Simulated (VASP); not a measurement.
# Ti in VASP: single point with LDA

Aim: the single point of Ti with LDA.

Everything below comes from runs of VASP 6.6.1. Logs are shortened: lines on timing, memory, paths and dates and some standing lists are left out, and cuts for length are marked.

**1. The cell of the first run**

The cell holds a slab with vacuum, 3 atoms: a = 2.874 Å, b = 2.874 Å, c = 28.240 Å, α = 90.00°, β = 90.00°, γ = 120.00°.

**2. Single point, LDA**

Contents of INCAR:

```
SYSTEM = Ti
  PREC = Accurate
  ENCUT = 400
  EDIFF = 1E-6
  ISMEAR = 1
  SIGMA = 0.1
  LREAL = .False.
  LASPH = .True.
  NELM = 120
  ALGO = Normal
  ISIF = 2
  LWAVE = .False.
  LCHARG = .True.
  LDIPOL = .True.
  IDIPOL = 3
  DIPOL = 0.5 0.5 0.326
  GGA = CA
  LELF = .True.
  LVHAR = .True.
  LVACPOTAV = .True.
  NBANDS = 25
  GGA_COMPAT = .False.
  NELMDL = -8
```

Contents of KPOINTS:

```
regular mesh
0
Gamma
  15 15 1
  0 0 0
```

Contents of POSCAR:

```
Ti
1.0
    2.8738533658      0.0000000000      0.0000000000
   -1.4369266829      2.4888300216      0.0000000000
    0.0000000000      0.0000000000     28.2400311775
Ti
3
Direct
    0.6666666667      0.3333333333      0.2478750804
    0.3333333333      0.6666666667      0.3229897224
    0.6666666667      0.3333333333      0.4066840313
```

Potentials or basis: VASP PAW LDA potentials, release 64 (Ti_sv).

Command:

```console
> cat potpaw_LDA.64/Ti_sv/POTCAR > POTCAR
> mpirun -np 1 vasp_std > vasp.out
```

OUTCAR:

```text
SYSTEM = Ti
   PREC = Accurate
   ENCUT = 400
   EDIFF = 1E-6
   ISMEAR = 1
   LREAL = .False.
   LASPH = .True.
   NELM = 120
   ISIF = 2
   GGA = CA
   NELMDL = -8

 ion  position               nearest neighbor table
   1  0.667  0.333  0.248-   2 2.69   2 2.69   2 2.69
   2  0.333  0.667  0.323-   1 2.69   1 2.69   1 2.69   3 2.89   3 2.89   3 2.89
   3  0.667  0.333  0.407-   2 2.89   2 2.89   2 2.89

  LATTYP: Found a hexagonal cell.
 ALAT       =     2.8738533658
 C/A-ratio  =     9.8265386514

  Lattice vectors:

 A1 = (   2.8738533658,   0.0000000000,   0.0000000000)
 A2 = (  -1.4369266829,   2.4888300216,   0.0000000000)
 A3 = (   0.0000000000,   0.0000000000,  28.2400311775)

Analysis of symmetry for initial positions (statically):
=====================================================================
 Subroutine PRICEL returns:
 Original cell was already a primitive cell.

 Routine SETGRP: Setting up the symmetry group for a
 hexagonal supercell.

 Subroutine GETGRP returns: Found  6 space group operations
 (whereof  6 operations were pure point group operations)
 out of a pool of 24 trial point group operations.

The static configuration has the point symmetry C_3v.

Analysis of symmetry for dynamics (positions and initial velocities):
=====================================================================
 Subroutine PRICEL returns:
 Original cell was already a primitive cell.

 Routine SETGRP: Setting up the symmetry group for a
 hexagonal supercell.

 Subroutine GETGRP returns: Found  6 space group operations
 (whereof  6 operations were pure point group operations)
 out of a pool of 24 trial point group operations.

The dynamic configuration has the point symmetry C_3v.

 Subroutine INISYM returns: Found  6 space group operations
 (whereof  6 operations are pure point group operations),
 and found     1 'primitive' translations

----------------------------------------------------------------------------------------

                                     Primitive cell

  volume of cell :     201.9877

  direct lattice vectors                    reciprocal lattice vectors
     2.873853366  0.000000000  0.000000000     0.347964866  0.200897609  0.000000000
    -1.436926683  2.488830022  0.000000000     0.000000000  0.401795218  0.000000000
     0.000000000  0.000000000 28.240031178     0.000000000  0.000000000  0.035410726

  length of vectors
     2.873853366  2.873853366 28.240031178     0.401795218  0.401795218  0.035410726

  position of ions in fractional coordinates (direct lattice)
     0.666666667  0.333333333  0.247875080
     0.333333333  0.666666667  0.322989722
     0.666666667  0.333333333  0.406684031

  ion indices of the primitive-cell ions
   primitive index   ion index
                 1           1
                 2           2
                 3           3

----------------------------------------------------------------------------------------

 KPOINTS: regular mesh

Automatic generation of k-mesh.
 Grid dimensions read from file:
 generate k-points for:   15   15    1

 Generating k-lattice:

  Cartesian coordinates                     Fractional coordinates (reciprocal lattice)
     0.023197658  0.013393174  0.000000000     0.066666667  0.000000000  0.000000000
     0.000000000  0.026786348  0.000000000     0.000000000  0.066666667  0.000000000
     0.000000000  0.000000000  0.035410726     0.000000000  0.000000000  1.000000000

  Length of vectors
     0.026786348  0.026786348  0.035410726

  Shift w.r.t. Gamma in fractional coordinates (k-lattice)
     0.000000000  0.000000000  0.000000000

 Subroutine IBZKPT returns following result:
 ===========================================

 Found     27 irreducible k-points:

 Following reciprocal coordinates:
            Coordinates               Weight
  0.000000  0.000000  0.000000      1.000000
  0.066667  0.000000  0.000000      6.000000
  0.133333  0.000000  0.000000      6.000000
  0.200000  0.000000  0.000000      6.000000
  0.266667  0.000000  0.000000      6.000000
  0.333333  0.000000  0.000000      6.000000
[... 16 lines left out ...]
  0.333333  0.200000  0.000000     12.000000
  0.400000  0.200000  0.000000      6.000000
 [... further k-points ...]
   k-points           NKPTS =     27   k-points in BZ     NKDIM =     27   number of bands    NBANDS=     25
   number of dos      NEDOS =    301   number of ions     NIONS =      3
   total plane-waves  NPLWV =  76800
   dimension x,y,z NGX =    20 NGY =   20 NGZ =  192
   dimension x,y,z NGXF=    40 NGYF=   40 NGZF=  384
   ions per type =               3
   NGX,Y,Z   is equivalent  to a cutoff of  11.57, 11.57, 11.30 a.u.
   NGXF,Y,Z  is equivalent  to a cutoff of  23.14, 23.14, 22.61 a.u.
 SYSTEM =  Ti
   PREC   = accura    normal or accurate (medium, high low for compatibility)
   ISTART =      0    job   : 0-new  1-cont  2-samecut
   ICHARG =      2    charge: 1-file 2-atom 10-const
   ISPIN  =      1    spin polarized calculation?
   LNONCOLLINEAR =      F non collinear calculations
   LSORBIT =      F    spin-orbit coupling
   LASPH  =      T    aspherical Exc in radial PAW
   ENCUT  =  400.0 eV  29.40 Ry    5.42 a.u.   4.69  4.69 46.05*2*pi/ulx,y,z
   NELM   =    120;   NELMIN=  2; NELMDL= -8     # of ELM steps
   EDIFF  = 0.1E-05   stopping-criterion for ELM
   LREAL  =      F    real-space projection
   EDIFFG = 0.1E-04   stopping-criterion for IOM
   NSW    =      0    number of steps for IOM
   IBRION =     -1    ionic relax: 0-MD 1-quasi-New 2-CG
   NFREE  =      0    steps in history (QN), initial steepest desc. (CG)
   ISIF   =      2    stress and relaxation
   ISYM   =      2    0-nonsym 1-usesym 2-fastsym
   POTIM  = 0.5000    time-step for ionic-motion
   TEBEG  =    0.0;   TEEND  =   0.0 temperature during run
   PSTRESS=    0.0 pullay stress
   NELECT =      36.0000    total number of electrons
   NUPDOWN=      -1.0000    fix difference up-down
   EMIN   =  10.00;   EMAX   =-10.00  energy-range for DOS
   EFERMI =   0.00;   METHOD = LEGACY
   ISMEAR =     1;   SIGMA  =   0.10  broadening in eV -4-tet -1-fermi 0-gaus
   EFERMI_NEDOS =   21; number of points for ismear=-14 and -15
   IALGO  =     38    algorithm
   IMIX   =      4    mixing-type and parameters
     AMIX     =   0.40;   BMIX     =  1.00
     AMIX_MAG =   1.60;   BMIX_MAG =  1.00
  volume/ion in A,a.u.               =      67.33       454.36
  Fermi-wavevector in a.u.,A,eV,Ry     =   0.921299  1.741003 11.548517  0.848792
  Thomas-Fermi vector in A             =   2.046700
   LORBIT       =      0    0 simple, 1 ext, 2 COOP (PROOUT), +10 PAW based schemes
   GGA     = CA    functional components
   LHFCALC =     F    Hartree Fock is set to
   AEXX    =    0.0000 exact exchange contribution
   IVDW    =     0    specifies the selected vdW correction
   LEPSILON=     F    determine dielectric tensor
   LRPA    =     F    only Hartree local field effects (RPA)
 non-spin polarized calculation
 Methfessel and Paxton  Order N= 1 SIGMA  =   0.10
  energy-cutoff  :      400.00
  volume of cell :      201.99
 maximum number of plane-waves:      3705
 NGX is ok and might be reduce to    20

 dipolmoment           0.000000      0.000000      0.004568 electrons x Angstroem

 number of electron      36.0000019 magnetization

 dipolmoment           0.000000      0.000000     -0.001157 electrons x Angstroem

 Free energy of the ion-electron system (eV)
  ---------------------------------------------------
  ext. energy  EPLUGINS =         0.00000000
  ---------------------------------------------------
  free energy    TOTEN  =       -23.55016662 eV

  energy without entropy =      -23.54475249  energy(sigma->0) =      -23.54836191

 E-fermi :  -1.2914     XC(G=0):  -3.7127

 val. band max:       -1.3046912733   @ k =   0.0667   0.0667   0.0000
 cond. band min:      -1.2881598207   @ k =   0.1333   0.1333   0.0000
 fundamental gap:      0.0165314526
 Fermi energy:        -1.2913546273

 k-point     1 :       0.0000    0.0000    0.0000
  band No.  band energies     occupation
      1     -57.3699      2.00000
      2     -57.3162      2.00000
      3     -57.0164      2.00000
      4     -34.2625      2.00000
      5     -34.0548      2.00000
      6     -33.6519      2.00000
[... 17 lines left out ...]
     24      -0.1473     -0.00000
     25       0.0070     -0.00000

 k-point     2 :       0.0667    0.0000    0.0000
  band No.  band energies     occupation
      1     -57.3654      2.00000
      2     -57.3113      2.00000
      3     -57.0130      2.00000
      4     -34.2538      2.00000
      5     -34.0535      2.00000
      6     -33.6787      2.00000
[... 17 lines left out ...]
     24      -0.0676     -0.00000
     25      -0.0251     -0.00000

 k-point     3 :       0.1333    0.0000    0.0000
  band No.  band energies     occupation
      1     -57.3528      2.00000
      2     -57.2973      2.00000
      3     -57.0033      2.00000
      4     -34.2293      2.00000
      5     -34.0509      2.00000
      6     -33.7537      2.00000
[... 17 lines left out ...]
     24      -0.0743     -0.00000
     25       0.1640     -0.00000

 k-point     4 :       0.2000    0.0000    0.0000
  band No.  band energies     occupation
      1     -57.3343      2.00000
      2     -57.2766      2.00000
      3     -56.9892      2.00000
      4     -34.1944      2.00000
      5     -34.0514      2.00000
      6     -33.8611      2.00000
[... 17 lines left out ...]
     24       0.1983     -0.00000
     25       0.5311     -0.00000
[... 477 lines left out ...]
 k-point    22 :       0.2667    0.2000    0.0000
  band No.  band energies     occupation
      1     -57.2730      2.00000
      2     -57.2062      2.00000
      3     -56.9427      2.00000
      4     -34.1696      2.00000
      5     -34.1181      2.00000
      6     -34.0920      2.00000
[... 17 lines left out ...]
     24       0.9912      0.00000
     25       1.2389      0.00000

 k-point    23 :       0.3333    0.2000    0.0000
  band No.  band energies     occupation
      1     -57.2627      2.00000
      2     -57.1941      2.00000
      3     -56.9349      2.00000
      4     -34.1920      2.00000
      5     -34.1564      2.00000
      6     -34.1018      2.00000
[... 17 lines left out ...]
     24       1.2973      0.00000
     25       1.4982      0.00000

 k-point    24 :       0.4000    0.2000    0.0000
  band No.  band energies     occupation
      1     -57.2590      2.00000
      2     -57.1898      2.00000
      3     -56.9322      2.00000
      4     -34.2005      2.00000
      5     -34.1705      2.00000
      6     -34.1038      2.00000
[... 17 lines left out ...]
     24       1.4277      0.00000
     25       1.6326      0.00000

 [... further k-points ...]

------------------------ aborting loop because EDIFF is reached ----------------------------------------

  FORCE on cell =-STRESS in cart. coord.  units (eV):
  Direction    XX          YY          ZZ          XY          YZ          ZX
  --------------------------------------------------------------------------------------
  -------------------------------------------------------------------------------------
  Total       -2.4366218     -2.4366218     -1.5386489      0.0000000      0.0000000     -0.0000000
  in kB      -19.3274118    -19.3274118    -12.2046433      0.0000000      0.0000000     -0.0000000
  external PRESSURE =     -16.9531557 kB  Pullay stress =       0.0000000 kB

 VOLUME and BASIS-vectors are now :
 -----------------------------------------------------------------------------
  energy-cutoff  :      400.00
  volume of cell :      201.99
      direct lattice vectors                 reciprocal lattice vectors
     2.873853366  0.000000000  0.000000000     0.347964866  0.200897609  0.000000000
    -1.436926683  2.488830022  0.000000000     0.000000000  0.401795218  0.000000000
     0.000000000  0.000000000 28.240031178     0.000000000  0.000000000  0.035410726

 POSITION                                       TOTAL-FORCE (eV/Angst)
 -----------------------------------------------------------------------------------
      1.43693      0.82961      7.00000         0.000000      0.000000     -0.048264
     -0.00000      1.65922      9.12124         0.000000      0.000000      0.610339
      1.43693      0.82961     11.48477        -0.000000     -0.000000     -0.562076
 -----------------------------------------------------------------------------------
    total drift:                                0.000000     -0.000000     -0.001771

  FREE ENERGIE OF THE ION-ELECTRON SYSTEM (eV)
  ---------------------------------------------------
  free  energy   TOTEN  =       -23.5501666220 eV

  energy  without entropy=      -23.5447524896  energy(sigma->0) =      -23.54836191

 vacuum level on the upper side and lower side of the slab         3.341         3.370
```

It took 3 min on 1 thread of Intel Xeon 8481C, shared host; peak memory 0.25 GiB.

What came out:

* Free energy: -23.5502 eV
* Largest force: 0.610 eV/Å
* Band gap on the k mesh: zero (bands 18 and 19 overlap by 0.89 eV)

Forces in eV/Å, atoms in the order of the input:
```
Ti   0.000  0.000 -0.048
Ti   0.000  0.000  0.610
Ti   0.000  0.000 -0.562
```
